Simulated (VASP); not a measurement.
# TaS2 in VASP: further runs

TaS2 is run at these levels: PBE; tasks: single point.

Program: VASP 6.6.1. These are calculated values, not measurements. Logs are shortened: lines on timing, memory, paths and dates and some standing lists are left out, and cuts for length are marked.

**1. The cell of the first run**

The cell holds a slab with vacuum, 3 atoms: a = 3.338 Å, b = 3.338 Å, c = 18.101 Å, α = 90.00°, β = 90.00°, γ = 120.00°.

**2. Single point, PBE**

INCAR

```
ALGO = Normal ; EDIFF = 1E-6
ENCUT = 400 ; GGA = PE
GGA_COMPAT = False ; ISIF = 2
ISMEAR = -1 ; LASPH = True
LCHARG = True ; LELF = True
LREAL = False ; LVHAR = True
LWAVE = False ; NBANDS = 18
NELM = 120 ; NELMDL = -8
PREC = Accurate ; SIGMA = 0.02
```

KPOINTS

```
k-points
0
Gamma
  11 11 1
```

POSCAR

```
TaS2
1.0
    3.3376260316      0.0000000000      0.0000000000
   -1.6688130158      2.8904689317      0.0000000000
    0.0000000000      0.0000000000     18.1014127913
Ta S
1 2
Direct
    0.3333333300      0.6666666700      0.5000452900
    0.0000000000      0.0000000000      0.5856677000
    0.0000000000      0.0000000000      0.4143323000
```

Potentials or basis: VASP PAW PBE potentials, release 64 (Ta_pv, S).

Started as:

```console
$ cat potpaw_PBE.64/Ta_pv/POTCAR potpaw_PBE.64/S/POTCAR > POTCAR
$ mpirun -np 1 vasp_std > vasp.out
```

OUTCAR:

```text
EDIFF = 1E-6
   ENCUT = 400
   GGA = PE
   ISIF = 2
   ISMEAR = -1
   LASPH = True
   LREAL = False
   NELM = 120
   NELMDL = -8
   PREC = Accurate

 ion  position               nearest neighbor table
   1  0.333  0.667  0.500-   2 2.47   2 2.47   2 2.47   3 2.47   3 2.47   3 2.47
   2  0.000  0.000  0.586-   1 2.47   1 2.47   1 2.47
   3  0.000  0.000  0.414-   1 2.47   1 2.47   1 2.47

  LATTYP: Found a hexagonal cell.
 ALAT       =     3.3376260316
 C/A-ratio  =     5.4234394806

  Lattice vectors:

 A1 = (   3.3376260316,   0.0000000000,   0.0000000000)
 A2 = (  -1.6688130158,   2.8904689317,   0.0000000000)
 A3 = (   0.0000000000,   0.0000000000,  18.1014127913)

Analysis of symmetry for initial positions (statically):
=====================================================================
 Subroutine PRICEL returns:
 Original cell was already a primitive cell.

 Routine SETGRP: Setting up the symmetry group for a
 hexagonal supercell.

 Subroutine GETGRP returns: Found  6 space group operations
 (whereof  6 operations were pure point group operations)
 out of a pool of 24 trial point group operations.

The static configuration has the point symmetry C_3v.

Analysis of symmetry for dynamics (positions and initial velocities):
=====================================================================
 Subroutine PRICEL returns:
 Original cell was already a primitive cell.

 Routine SETGRP: Setting up the symmetry group for a
 hexagonal supercell.

 Subroutine GETGRP returns: Found  6 space group operations
 (whereof  6 operations were pure point group operations)
 out of a pool of 24 trial point group operations.

The dynamic configuration has the point symmetry C_3v.

 Subroutine INISYM returns: Found  6 space group operations
 (whereof  6 operations are pure point group operations),
 and found     1 'primitive' translations

----------------------------------------------------------------------------------------

                                     Primitive cell

  volume of cell :     174.6298

  direct lattice vectors                    reciprocal lattice vectors
     3.337626032  0.000000000  0.000000000     0.299614154  0.172982312  0.000000000
    -1.668813016  2.890468932  0.000000000     0.000000000  0.345964625  0.000000000
     0.000000000  0.000000000 18.101412791     0.000000000  0.000000000  0.055244307

  length of vectors
     3.337626032  3.337626032 18.101412791     0.345964625  0.345964625  0.055244307

  position of ions in fractional coordinates (direct lattice)
     0.333333330  0.666666670  0.500045290
     0.000000000  0.000000000  0.585667700
     0.000000000  0.000000000  0.414332300

  ion indices of the primitive-cell ions
   primitive index   ion index
                 1           1
                 2           2
                 3           3

----------------------------------------------------------------------------------------

 KPOINTS: k-points

Automatic generation of k-mesh.
 Grid dimensions read from file:
 generate k-points for:   11   11    1

 Generating k-lattice:

  Cartesian coordinates                     Fractional coordinates (reciprocal lattice)
     0.027237650  0.015725665  0.000000000     0.090909091 -0.000000000  0.000000000
     0.000000000  0.031451330  0.000000000     0.000000000  0.090909091  0.000000000
     0.000000000  0.000000000  0.055244307     0.000000000  0.000000000  1.000000000

  Length of vectors
     0.031451330  0.031451330  0.055244307

  Shift w.r.t. Gamma in fractional coordinates (k-lattice)
     0.000000000  0.000000000  0.000000000

 Subroutine IBZKPT returns following result:
 ===========================================

 Found     16 irreducible k-points:

 Following reciprocal coordinates:
            Coordinates               Weight
  0.000000  0.000000  0.000000      1.000000
  0.090909  0.000000  0.000000      6.000000
  0.181818  0.000000  0.000000      6.000000
  0.272727  0.000000  0.000000      6.000000
  0.363636 -0.000000  0.000000      6.000000
  0.454545  0.000000  0.000000      6.000000
[... 8 lines left out ...]
  0.272727  0.272727  0.000000      6.000000
  0.363636  0.272727  0.000000      6.000000
   k-points           NKPTS =     16   k-points in BZ     NKDIM =     16   number of bands    NBANDS=     18
   number of dos      NEDOS =    301   number of ions     NIONS =      3
   total plane-waves  NPLWV =  69120
   dimension x,y,z NGX =    24 NGY =   24 NGZ =  120
   dimension x,y,z NGXF=    48 NGYF=   48 NGZF=  240
   ions per type =               1   2
   NGX,Y,Z   is equivalent  to a cutoff of  11.95, 11.95, 11.02 a.u.
   NGXF,Y,Z  is equivalent  to a cutoff of  23.91, 23.91, 22.04 a.u.
 SYSTEM =  unknown system
   PREC   = accura    normal or accurate (medium, high low for compatibility)
   ISTART =      0    job   : 0-new  1-cont  2-samecut
   ICHARG =      2    charge: 1-file 2-atom 10-const
   ISPIN  =      1    spin polarized calculation?
   LNONCOLLINEAR =      F non collinear calculations
   LSORBIT =      F    spin-orbit coupling
   LASPH  =      T    aspherical Exc in radial PAW
   ENCUT  =  400.0 eV  29.40 Ry    5.42 a.u.   5.44  5.44 29.52*2*pi/ulx,y,z
   NELM   =    120;   NELMIN=  2; NELMDL= -8     # of ELM steps
   EDIFF  = 0.1E-05   stopping-criterion for ELM
   LREAL  =      F    real-space projection
   EDIFFG = 0.1E-04   stopping-criterion for IOM
   NSW    =      0    number of steps for IOM
   IBRION =     -1    ionic relax: 0-MD 1-quasi-New 2-CG
   NFREE  =      0    steps in history (QN), initial steepest desc. (CG)
   ISIF   =      2    stress and relaxation
   ISYM   =      2    0-nonsym 1-usesym 2-fastsym
   POTIM  = 0.5000    time-step for ionic-motion
   TEBEG  =    0.0;   TEEND  =   0.0 temperature during run
   PSTRESS=    0.0 pullay stress
   NELECT =      23.0000    total number of electrons
   NUPDOWN=      -1.0000    fix difference up-down
   EMIN   =  10.00;   EMAX   =-10.00  energy-range for DOS
   EFERMI =   0.00;   METHOD = LEGACY
   ISMEAR =    -1;   SIGMA  =   0.02  broadening in eV -4-tet -1-fermi 0-gaus
   EFERMI_NEDOS =   21; number of points for ismear=-14 and -15
   IALGO  =     38    algorithm
   IMIX   =      4    mixing-type and parameters
     AMIX     =   0.40;   BMIX     =  1.00
     AMIX_MAG =   1.60;   BMIX_MAG =  1.00
  volume/ion in A,a.u.               =      58.21       392.82
  Fermi-wavevector in a.u.,A,eV,Ry     =   0.832935  1.574020  9.439468  0.693781
  Thomas-Fermi vector in A             =   1.946075
   LORBIT       =      0    0 simple, 1 ext, 2 COOP (PROOUT), +10 PAW based schemes
   GGA     = PE    functional components
   LHFCALC =     F    Hartree Fock is set to
   AEXX    =    0.0000 exact exchange contribution
   IVDW    =     0    specifies the selected vdW correction
   LEPSILON=     F    determine dielectric tensor
   LRPA    =     F    only Hartree local field effects (RPA)
 non-spin polarized calculation
  energy-cutoff  :      400.00
  volume of cell :      174.63
 maximum number of plane-waves:      3239
 NGX is ok and might be reduce to    24
   NGX = 11   NGY = 11   NGZ = 59

 number of electron      22.9999991 magnetization

 Free energy of the ion-electron system (eV)
  ---------------------------------------------------
  ext. energy  EPLUGINS =         0.00000000
  ---------------------------------------------------
  free energy    TOTEN  =       -23.21564927 eV

  energy without entropy =      -23.21128964  energy(sigma->0) =      -23.21346946

 E-fermi :  -2.4305     XC(G=0):  -4.0314

 val. band max:       -2.4507160353   @ k =   0.4545   0.0909   0.0000
 cond. band min:      -2.2405268483   @ k =   0.1818   0.0909   0.0000
 fundamental gap:      0.2101891870
 Fermi energy:        -2.4305265833

 k-point     1 :       0.0000    0.0000    0.0000
  band No.  band energies     occupation
      1     -36.9364      2.00000
      2     -36.8250      2.00000
      3     -36.8250      2.00000
      4     -16.4305      2.00000
      5     -14.8340      2.00000
      6      -7.9632      2.00000
[... 10 lines left out ...]
     17       2.2213      0.00000
     18       3.2427      0.00000

 k-point     2 :       0.0909    0.0000    0.0000
  band No.  band energies     occupation
      1     -36.9319      2.00000
      2     -36.8490      2.00000
      3     -36.8305      2.00000
      4     -16.3151      2.00000
      5     -14.8007      2.00000
      6      -7.8241      2.00000
[... 10 lines left out ...]
     17       2.7337      0.00000
     18       3.4758      0.00000

 k-point     3 :       0.1818    0.0000    0.0000
  band No.  band energies     occupation
      1     -36.9199      2.00000
      2     -36.9127      2.00000
      3     -36.8452      2.00000
      4     -15.9931      2.00000
      5     -14.7081      2.00000
      6      -7.4568      2.00000
[... 10 lines left out ...]
     17       3.5507      0.00000
     18       3.8901      0.00000

 k-point     4 :       0.2727    0.0000    0.0000
  band No.  band energies     occupation
      1     -36.9949      2.00000
      2     -36.9040      2.00000
      3     -36.8643      2.00000
      4     -15.5370      2.00000
      5     -14.5781      2.00000
      6      -7.2140      2.00000
[... 207 lines left out ...]
      4     -14.6293      2.00000
      5     -14.3084      2.00000
      6      -7.6618      2.00000
[... 10 lines left out ...]
     17       3.9488      0.00000
     18       6.0984      0.00000

 k-point    15 :       0.2727    0.2727    0.0000
  band No.  band energies     occupation
      1     -37.0666      2.00000
      2     -36.9696      2.00000
      3     -36.8762      2.00000
      4     -14.6109      2.00000
      5     -14.2956      2.00000
      6      -7.3776      2.00000
[... 10 lines left out ...]
     17       4.6370      0.00000
     18       5.4972      0.00000

 k-point    16 :       0.3636    0.2727    0.0000
  band No.  band energies     occupation
      1     -37.0610      2.00000
      2     -36.9940      2.00000
      3     -36.8732      2.00000
      4     -14.5015      2.00000
      5     -14.2591      2.00000
      6      -7.3017      2.00000
[... 10 lines left out ...]
     17       4.3866      0.00000
     18       5.2770      0.00000

------------------------ aborting loop because EDIFF is reached ----------------------------------------

  FORCE on cell =-STRESS in cart. coord.  units (eV):
  Direction    XX          YY          ZZ          XY          YZ          ZX
  --------------------------------------------------------------------------------------
  -------------------------------------------------------------------------------------
  Total        0.3236422      0.3236422      0.7070544     -0.0000000     -0.0000000      0.0000000
  in kB        2.9693222      2.9693222      6.4870158     -0.0000000     -0.0000000      0.0000000
  external PRESSURE =       4.1418867 kB  Pullay stress =       0.0000000 kB

 VOLUME and BASIS-vectors are now :
 -----------------------------------------------------------------------------
  energy-cutoff  :      400.00
  volume of cell :      174.63
      direct lattice vectors                 reciprocal lattice vectors
     3.337626032  0.000000000  0.000000000     0.299614154  0.172982312  0.000000000
    -1.668813016  2.890468932  0.000000000     0.000000000  0.345964625  0.000000000
     0.000000000  0.000000000 18.101412791     0.000000000  0.000000000  0.055244307

 POSITION                                       TOTAL-FORCE (eV/Angst)
 -----------------------------------------------------------------------------------
     -0.00000      1.92698      9.05153         0.000000      0.000000     -0.018491
      0.00000      0.00000     10.60141        -0.000000      0.000000      0.245426
      0.00000      0.00000      7.50000        -0.000000     -0.000000     -0.226935
 -----------------------------------------------------------------------------------
    total drift:                                0.000005     -0.000003      0.000023

  FREE ENERGIE OF THE ION-ELECTRON SYSTEM (eV)
  ---------------------------------------------------
  free  energy   TOTEN  =       -23.2156492747 eV

  energy  without entropy=      -23.2112896367  energy(sigma->0) =      -23.21346946
```

Run time: 80 s. Hardware: 1 thread of Intel Xeon 8481C, shared host; peak memory 0.24 GiB.

Results:

```yaml
Free_energy: -23.2156 eV
Largest_force: 0.245 eV/Å
Band_gap_on_the_k_mesh: zero (an odd number of electrons rules out a gap without spin polarisation)
```

Forces in eV/Å, atoms in the order of the input:
```
Ta   0.000  0.000 -0.018
S    0.000  0.000  0.245
S    0.000  0.000 -0.227
```

Caveat: there is no dipole correction, which matters where the two faces differ; spin-orbit coupling is left out, which moves the levels of the heavy elements; an odd number of electrons without spin polarisation forces a metal; a magnetic or distorted state may lie lower.

(Part 1 of 2 ends here.)

The gap in the log of VASP goes by the Fermi energy; the results here count the filled bands.